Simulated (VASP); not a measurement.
Input of a VASP 6.6.1 run:

INCAR

```
SYSTEM = LuSi2N
PREC = Accurate
ENCUT = 600
EDIFF = 1E-6
ISMEAR = 0
SIGMA = 0.2
LREAL = .False.
LASPH = .True.
NELM = 120
ALGO = Normal
ISIF = 2
LWAVE = .False.
LCHARG = .False.
GGA = PE
NBANDS = 27
GGA_COMPAT = .False.
```

File KPOINTS:

```
regular mesh
0
Gamma
  6 6 6
  0 0 0
```

POSCAR

```
LuSi2N
1.0
   -2.7664906352      2.7664906352      2.2689853852
    2.7664906352     -2.7664906352      2.2689853852
    2.7664906352      2.7664906352     -2.2689853852
Lu Si N
1 2 1
Direct
    1.0258964540      1.0258964540      0.0000000000
    0.2419674541      0.7419674541      0.5000000000
    0.7419674541      0.2419674541      0.5000000000
    0.5343501178      0.5343501178      0.0000000000
```

Potentials or basis: VASP PAW PBE potentials, release 64 (Lu, Si, N).

Command:

```sh
$ cat potpaw_PBE.64/Lu/POTCAR potpaw_PBE.64/Si/POTCAR potpaw_PBE.64/N/POTCAR > POTCAR
$ mpirun -np 1 vasp_std > vasp.out
```

(1) Estimate the largest force.

(2) Predict the pressure.

## Answers

(1) 0.082 eV/Å.

(2) 0.4 GPa.

Time and hardware: the PBE single point behind this (4 atoms in its input) needed 77 s (wall time) on one MPI rank of Intel Xeon 8481C. The host was shared with other jobs, which can slow a run.
